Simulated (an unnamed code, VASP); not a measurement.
**Two plane-wave programs on ScCdC4N4**

```
CELL_PARAMETERS angstrom
6.50627 0.00000 0.00000
0.00000 6.50627 0.00000
0.00000 0.00000 6.50627
ATOMIC_POSITIONS crystal
Sc 0.00000 0.00000 0.00000
Cd 0.50000 0.50000 0.50000
C 0.20219 0.20219 0.20219
C 0.20219 0.79781 0.79781
C 0.79781 0.20219 0.79781
C 0.79781 0.79781 0.20219
N 0.30602 0.30602 0.30602
N 0.30602 0.69398 0.69398
N 0.69398 0.30602 0.69398
N 0.69398 0.69398 0.30602
```

Alike in both runs: functional PBE; k mesh 6 × 6 × 6; occupations gaussian, width 0.1 eV; collinear spin.

The unnamed code relaxed the structure, and its values are those at the end. VASP's run is a single point on that final structure, the one shown.

|  | VASP | unnamed code |
| --- | --- | --- |
| version | VASP 6.6.1 | unnamed code |
| potentials or method | VASP PAW PBE potentials, release 64 (Sc_sv, Cd, C, N) | scalar-relativistic, plane waves, PAW |
| plane-wave cutoff (eV) | 520 | 420 |
| valence electrons in the cell | 59 | 67 |

```csv
,VASP,unnamed code,unnamed code less VASP
gap on the k mesh at the Fermi level (eV),none,none,-
pressure (GPa),0.4,0.0,-0.43
rms of the force components (eV/Å),0.179,0.001,-0.1779
net moment per atom (μB),0.10,0.10,0.000
size of the moment on the site where the two differ most (μB),0.55,0.41,-0.140
```

Site moments also hang on the region over which each program counts them. A gap of «none» marks a metal or a gap that the smearing closes. One of these differences is far larger than is usual between the two programs; its cause wasn't traced. The functional is the same, so the differences come from potentials, cutoffs and numerics. VASP's potentials hold 59 valence electrons a cell and the unnamed code's 67, so a difference there can come from the potentials and not from the codes.

Noted on VASP's run: the standard files for N, O and F lose accuracy on very short bonds.

Run times:

- unnamed code: 98 s of wall time on 1 thread of an Intel Xeon 6975P-C (Granite Rapids), started by `dft run input.yaml --threads 1 --pin off --max-ram 2560MiB --backend cpu --events-out ev --progress --plain --runs-dir out`.

Each run was timed once on a host shared with other jobs, which can slow it. The unnamed code's time covers its whole relaxation, of 4 steps. The unnamed code was a development build.
